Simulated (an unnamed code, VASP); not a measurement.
# As: VASP beside the unnamed code

```
As
1.0
     1.83276    1.11241    3.48577
    -1.83276    1.11241    3.48577
     0.00000   -2.22481    3.48577
As
2
Direct
  0.22754 0.22754 0.22754
  0.77246 0.77246 0.77246
```

Change from the starting cell: strain -0.0250 x Voigt [1, -1, 0, 0, 0, 0], atoms carried along.

Alike in both runs: task single point; functional PBE; k mesh 18 × 18 × 18; occupations gaussian, width 0.15 eV; no spin polarisation.

```csv
,VASP,unnamed code
version,VASP 6.6.1,unnamed code
potentials or method,"VASP PAW PBE potentials, release 64 (As)","scalar-relativistic, plane waves, PAW"
plane-wave cutoff (eV),520,420
valence electrons in the cell,10,30
```

```tsv
	VASP	unnamed code	unnamed code less VASP
gap on the k mesh at the Fermi level (eV)	none	none	-
pressure (GPa)	4.0	3.7	-0.32
traceless stress, the component that is largest in VASP (GPa)	2.72	2.68	-0.037
rms of the force components (eV/Å)	0.153	0.121	-0.0322
```

Atom by atom the forces differ by 0.033 eV/Å (rms over components). A gap of «none» marks a metal or a gap that the smearing closes. With one functional, cell and mesh, what is left measures potentials, basis and numerics. VASP's potentials hold 10 valence electrons a cell and the unnamed code's 30, so a difference there can come from the potentials and not from the codes.

Cost of the runs:

|  | VASP | unnamed code |
| --- | --- | --- |
| wall time | not given | 69 s |
| run on | 1 core | 1 thread |
| processor | Intel Xeon 6975P-C (Granite Rapids) | virtual AMD Turin (Zen 5) |
| launch command | `mpirun -np 1 vasp_std > vasp.out` | `dft run input.yaml --threads 1 --pin off --max-ram 2560MiB --backend cpu --events-out ev --progress --plain --runs-dir out` |

Each time is that of a single run on a host shared with other jobs, which can slow it. A run may also have computed things that aren't shown. The unnamed code was a development build.
